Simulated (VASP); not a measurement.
# Na2AlIn (P6_3/mmc) in VASP: single point with PBE

Aim: the single point of Na2AlIn with PBE.

Program: VASP 6.6.1. These are calculated values, not measurements. Logs are shortened: lines on timing, memory, paths and dates and some standing lists are left out, and cuts for length are marked.

## 1. The cell of the first run

The structure is hexagonal, space group P6_3/mmc (No. 194). Conventional cell: a = 3.285 Å, b = 3.285 Å, c = 21.824 Å, α = 90.00°, β = 90.00°, γ = 120.00°. Na (site symmetry 3m) has 3 Al at 3.24 Å and 6 Na at 3.29 Å and 3 In at 3.40 Å within 4.3 Å. Within 4.3 Å of Al (site symmetry -6m2) lie 6 Na at 3.24 Å and 6 Al at 3.29 Å. Within 4.3 Å of In (site symmetry -3m) lie 6 In at 3.29 Å and 6 Na at 3.40 Å.

## 2. Single point, PBE

INCAR

```
ALGO     = Fast           # electronic algorithm
EDIFF    = 1E-6           # SCF threshold, eV
ENCUT    = 520            # plane-wave cutoff, eV
GGA      = PE             # functional
ISIF     = 2              # what is computed and relaxed
ISMEAR   = 0              # smearing method
LASPH    = True           # aspherical terms in the spheres
LCHARG   = True           # write CHGCAR
LELF     = True           # ELF
LREAL    = False          # projectors in reciprocal space
LVHAR    = True         
LWAVE    = False          # write WAVECAR
NBANDS   = 40             # bands
NELM     = 80             # most SCF steps
PREC     = Accurate       # precision mode
SIGMA    = 0.1            # smearing width, eV
```

KPOINTS

```
k-points
0
Gamma
  12 12 2
```

POSCAR

```
Na2AlIn
1.0
    3.2850597951      0.0000000000      0.0000000000
   -1.6425298975      2.8449452355      0.0000000000
    0.0000000000      0.0000000000     21.8237610544
Na Al In
4 2 2
Direct
    0.3333333333      0.6666666667      0.3705846540
    0.6666666667      0.3333333333      0.8705846540
    0.6666666667      0.3333333333      0.6294153460
    0.3333333333      0.6666666667      0.1294153460
    0.3333333333      0.6666666667      0.7500000000
    0.6666666667      0.3333333333      0.2500000000
    0.0000000000      0.0000000000      0.5000000000
    0.0000000000      0.0000000000      0.0000000000
```

Potentials or basis: VASP PAW PBE potentials, release 64 (Na_pv, Al, In_d).

Launch:

```
> cat potpaw_PBE.64/Na_pv/POTCAR potpaw_PBE.64/Al/POTCAR potpaw_PBE.64/In_d/POTCAR > POTCAR
> mpirun -np 1 vasp_std > vasp.out
```

OUTCAR:

```text
EDIFF = 1E-6
   ENCUT = 520
   GGA = PE
   ISIF = 2
   ISMEAR = 0
   LASPH = True
   LREAL = False
   NELM = 80
   PREC = Accurate

 ion  position               nearest neighbor table
   1  0.333  0.667  0.371-   7 3.40   7 3.40   7 3.40
   2  0.667  0.333  0.871-   8 3.40   8 3.40   8 3.40
   3  0.667  0.333  0.629-   7 3.40   7 3.40   7 3.40
   4  0.333  0.667  0.129-   8 3.40   8 3.40   8 3.40
   5  0.333  0.667  0.750-
   6  0.667  0.333  0.250-
   7  0.000  0.000  0.500-   1 3.40   3 3.40   1 3.40   3 3.40   3 3.40   1 3.40
   8  0.000  0.000  0.000-   2 3.40   4 3.40   4 3.40   2 3.40   2 3.40   4 3.40

  LATTYP: Found a hexagonal cell.
 ALAT       =     3.2850597951
 C/A-ratio  =     6.6433375389

  Lattice vectors:

 A1 = (   3.2850597951,   0.0000000000,   0.0000000000)
 A2 = (  -1.6425298975,   2.8449452355,   0.0000000000)
 A3 = (   0.0000000000,   0.0000000000,  21.8237610544)

Analysis of symmetry for initial positions (statically):
=====================================================================
 Subroutine PRICEL returns:
 Original cell was already a primitive cell.

 Routine SETGRP: Setting up the symmetry group for a
 hexagonal supercell.

 Subroutine GETGRP returns: Found 24 space group operations
 (whereof 12 operations were pure point group operations)
 out of a pool of 24 trial point group operations.

The static configuration has the point symmetry D_3d.
 The point group associated with its full space group is D_6h.

Analysis of symmetry for dynamics (positions and initial velocities):
=====================================================================
 Subroutine PRICEL returns:
 Original cell was already a primitive cell.

 Routine SETGRP: Setting up the symmetry group for a
 hexagonal supercell.

 Subroutine GETGRP returns: Found 24 space group operations
 (whereof 12 operations were pure point group operations)
 out of a pool of 24 trial point group operations.

The dynamic configuration has the point symmetry D_3d.
 The point group associated with its full space group is D_6h.

 Subroutine INISYM returns: Found 24 space group operations
 (whereof 12 operations are pure point group operations),
 and found     1 'primitive' translations

----------------------------------------------------------------------------------------

                                     Primitive cell

  volume of cell :     203.9608

  direct lattice vectors                    reciprocal lattice vectors
     3.285059795  0.000000000  0.000000000     0.304408462  0.175750308  0.000000000
    -1.642529898  2.844945236  0.000000000     0.000000000  0.351500615  0.000000000
     0.000000000  0.000000000 21.823761054     0.000000000  0.000000000  0.045821616

  length of vectors
     3.285059795  3.285059795 21.823761054     0.351500615  0.351500615  0.045821616

  position of ions in fractional coordinates (direct lattice)
     0.333333333  0.666666667  0.370584654
     0.666666667  0.333333333  0.870584654
     0.666666667  0.333333333  0.629415346
     0.333333333  0.666666667  0.129415346
     0.333333333  0.666666667  0.750000000
     0.666666667  0.333333333  0.250000000
     0.000000000  0.000000000  0.500000000
     0.000000000  0.000000000  0.000000000

  ion indices of the primitive-cell ions
   primitive index   ion index
                 1           1
                 2           2
                 3           3
                 4           4
                 5           5
                 6           6
                 7           7
                 8           8

----------------------------------------------------------------------------------------

 KPOINTS: k-points

Automatic generation of k-mesh.
 Grid dimensions read from file:
 generate k-points for:   12   12    2

 Generating k-lattice:

  Cartesian coordinates                     Fractional coordinates (reciprocal lattice)
     0.025367372  0.014645859  0.000000000     0.083333333  0.000000000  0.000000000
     0.000000000  0.029291718  0.000000000     0.000000000  0.083333333  0.000000000
     0.000000000  0.000000000  0.022910808     0.000000000  0.000000000  0.500000000

  Length of vectors
     0.029291718  0.029291718  0.022910808

  Shift w.r.t. Gamma in fractional coordinates (k-lattice)
     0.000000000  0.000000000  0.000000000

 Subroutine IBZKPT returns following result:
 ===========================================

 Found     38 irreducible k-points:

 Following reciprocal coordinates:
            Coordinates               Weight
  0.000000  0.000000  0.000000      1.000000
  0.083333  0.000000  0.000000      6.000000
  0.166667  0.000000  0.000000      6.000000
  0.250000  0.000000  0.000000      6.000000
  0.333333  0.000000  0.000000      6.000000
  0.416667  0.000000  0.000000      6.000000
[... 16 lines left out ...]
  0.250000  0.000000  0.500000      6.000000
  0.333333  0.000000  0.500000      6.000000
 [... further k-points ...]
   k-points           NKPTS =     38   k-points in BZ     NKDIM =     38   number of bands    NBANDS=     40
   number of dos      NEDOS =    301   number of ions     NIONS =      8
   total plane-waves  NPLWV =  93312
   dimension x,y,z NGX =    24 NGY =   24 NGZ =  162
   dimension x,y,z NGXF=    48 NGYF=   48 NGZF=  324
   ions per type =               4   2   2
   NGX,Y,Z   is equivalent  to a cutoff of  12.15, 12.15, 12.34 a.u.
   NGXF,Y,Z  is equivalent  to a cutoff of  24.29, 24.29, 24.68 a.u.
 SYSTEM =  unknown system
   PREC   = accura    normal or accurate (medium, high low for compatibility)
   ISTART =      0    job   : 0-new  1-cont  2-samecut
   ICHARG =      2    charge: 1-file 2-atom 10-const
   ISPIN  =      1    spin polarized calculation?
   LNONCOLLINEAR =      F non collinear calculations
   LSORBIT =      F    spin-orbit coupling
   LASPH  =      T    aspherical Exc in radial PAW
   ENCUT  =  520.0 eV  38.22 Ry    6.18 a.u.   6.11  6.11 40.58*2*pi/ulx,y,z
   NELM   =     80;   NELMIN=  2; NELMDL= -5     # of ELM steps
   EDIFF  = 0.1E-05   stopping-criterion for ELM
   LREAL  =      F    real-space projection
   EDIFFG = 0.1E-04   stopping-criterion for IOM
   NSW    =      0    number of steps for IOM
   IBRION =     -1    ionic relax: 0-MD 1-quasi-New 2-CG
   NFREE  =      0    steps in history (QN), initial steepest desc. (CG)
   ISIF   =      2    stress and relaxation
   ISYM   =      2    0-nonsym 1-usesym 2-fastsym
   POTIM  = 0.5000    time-step for ionic-motion
   TEBEG  =    0.0;   TEEND  =   0.0 temperature during run
   PSTRESS=    0.0 pullay stress
   NELECT =      60.0000    total number of electrons
   NUPDOWN=      -1.0000    fix difference up-down
   EMIN   =  10.00;   EMAX   =-10.00  energy-range for DOS
   EFERMI =   0.00;   METHOD = LEGACY
   ISMEAR =     0;   SIGMA  =   0.10  broadening in eV -4-tet -1-fermi 0-gaus
   EFERMI_NEDOS =   21; number of points for ismear=-14 and -15
   IALGO  =     68    algorithm
   IMIX   =      4    mixing-type and parameters
     AMIX     =   0.40;   BMIX     =  1.00
     AMIX_MAG =   1.60;   BMIX_MAG =  1.00
  volume/ion in A,a.u.               =      25.50       172.05
  Fermi-wavevector in a.u.,A,eV,Ry     =   1.088787  2.057509 16.129128  1.185457
  Thomas-Fermi vector in A             =   2.224976
   LORBIT       =      0    0 simple, 1 ext, 2 COOP (PROOUT), +10 PAW based schemes
   GGA     = PE    functional components
   LHFCALC =     F    Hartree Fock is set to
   AEXX    =    0.0000 exact exchange contribution
   IVDW    =     0    specifies the selected vdW correction
   LEPSILON=     F    determine dielectric tensor
   LRPA    =     F    only Hartree local field effects (RPA)
 non-spin polarized calculation
 RMM-DIIS sequential band-by-band and
 Gauss-broadening in eV      SIGMA  =   0.10
  energy-cutoff  :      520.00
  volume of cell :      203.96
 maximum number of plane-waves:      5562
   NGX = 13   NGY = 13   NGZ = 81

 number of electron      59.9999953 magnetization

 Free energy of the ion-electron system (eV)
  ---------------------------------------------------
  ext. energy  EPLUGINS =         0.00000000
  ---------------------------------------------------
  free energy    TOTEN  =       -16.97519707 eV

  energy without entropy =      -16.95735013  energy(sigma->0) =      -16.96627360

 E-fermi :   3.6868     XC(G=0):  -8.5504

 val. band max:        3.6784790796   @ k =   0.3333   0.0833   0.0000
 cond. band min:       3.7089935785   @ k =   0.4167   0.0000   0.0000
 fundamental gap:      0.0305144989
 Fermi energy:         3.6867826379

 k-point     1 :       0.0000    0.0000    0.0000
  band No.  band energies     occupation
      1     -20.8820      2.00000
      2     -20.8820      2.00000
      3     -20.8820      2.00000
      4     -20.8820      2.00000
      5     -20.8820      2.00000
      6     -20.8820      2.00000
[... 32 lines left out ...]
     39      12.1296      0.00000
     40      12.2115      0.00000

 k-point     2 :       0.0833    0.0000    0.0000
  band No.  band energies     occupation
      1     -20.8888      2.00000
      2     -20.8888      2.00000
      3     -20.8888      2.00000
      4     -20.8888      2.00000
      5     -20.8835      2.00000
      6     -20.8835      2.00000
[... 32 lines left out ...]
     39      11.5628      0.00000
     40      12.1519      0.00000

 k-point     3 :       0.1667    0.0000    0.0000
  band No.  band energies     occupation
      1     -20.9072      2.00000
      2     -20.9072      2.00000
      3     -20.9072      2.00000
      4     -20.9072      2.00000
      5     -20.8877      2.00000
      6     -20.8877      2.00000
[... 853 lines left out ...]
  band No.  band energies     occupation
      1     -20.9322      2.00000
      2     -20.9322      2.00000
      3     -20.9322      2.00000
      4     -20.9322      2.00000
      5     -20.8934      2.00000
      6     -20.8934      2.00000
[... 32 lines left out ...]
     39       9.9600      0.00000
     40       9.9676      0.00000

 k-point    24 :       0.3333    0.0000    0.5000
  band No.  band energies     occupation
      1     -20.9570      2.00000
      2     -20.9570      2.00000
      3     -20.9570      2.00000
      4     -20.9570      2.00000
      5     -20.8991      2.00000
      6     -20.8991      2.00000
[... 32 lines left out ...]
     39       8.7917      0.00000
     40       9.0040      0.00000

 [... further k-points ...]

------------------------ aborting loop because EDIFF is reached ----------------------------------------

  FORCE on cell =-STRESS in cart. coord.  units (eV):
  Direction    XX          YY          ZZ          XY          YZ          ZX
  --------------------------------------------------------------------------------------
  -------------------------------------------------------------------------------------
  Total        0.1187699      0.1187699      0.1773834      0.0000000     -0.0000000      0.0000000
  in kB        0.9329757      0.9329757      1.3934034      0.0000000     -0.0000000      0.0000000
  external PRESSURE =       1.0864516 kB  Pullay stress =       0.0000000 kB

 VOLUME and BASIS-vectors are now :
 -----------------------------------------------------------------------------
  energy-cutoff  :      520.00
  volume of cell :      203.96
      direct lattice vectors                 reciprocal lattice vectors
     3.285059795  0.000000000  0.000000000     0.304408462  0.175750308  0.000000000
    -1.642529898  2.844945236  0.000000000     0.000000000  0.351500615  0.000000000
     0.000000000  0.000000000 21.823761054     0.000000000  0.000000000  0.045821616

 POSITION                                       TOTAL-FORCE (eV/Angst)
 -----------------------------------------------------------------------------------
     -0.00000      1.89663      8.08755        -0.000000     -0.000000      0.005004
      1.64253      0.94832     18.99943         0.000000      0.000000      0.005004
      1.64253      0.94832     13.73621        -0.000000      0.000000     -0.005004
     -0.00000      1.89663      2.82433         0.000000     -0.000000     -0.005004
     -0.00000      1.89663     16.36782        -0.000000     -0.000000     -0.000000
      1.64253      0.94832      5.45594        -0.000000      0.000000     -0.000000
      0.00000      0.00000     10.91188        -0.000000      0.000000     -0.000000
      0.00000      0.00000      0.00000        -0.000000      0.000000     -0.000000
 -----------------------------------------------------------------------------------
    total drift:                               -0.000000      0.000000      0.000000

  FREE ENERGIE OF THE ION-ELECTRON SYSTEM (eV)
  ---------------------------------------------------
  free  energy   TOTEN  =       -16.9751970742 eV

  energy  without entropy=      -16.9573501281  energy(sigma->0) =      -16.96627360
```

Run time: 8 min. Hardware: 1 thread of Intel Xeon 8481C, shared host; peak memory 0.45 GiB.

What came out:

| Property | Result |
| --- | --- |
| Free energy | -16.9752 eV |
| Pressure | 0.1 GPa |
| Largest force | 0.005 eV/Å |
| Band gap on the k mesh | zero (bands 30 and 31 overlap by 1.17 eV) |

Forces on the atoms (eV/Å):
```
Na   0.000  0.000  0.005
Na   0.000  0.000  0.005
Na   0.000  0.000 -0.005
Na   0.000  0.000 -0.005
Al   0.000  0.000  0.000
Al   0.000  0.000  0.000
In   0.000  0.000  0.000
In   0.000  0.000  0.000
```

Caveat: spin-orbit coupling is left out, which moves the levels of the heavy elements.

The gap in the log of VASP goes by the Fermi energy; the results here count the filled bands.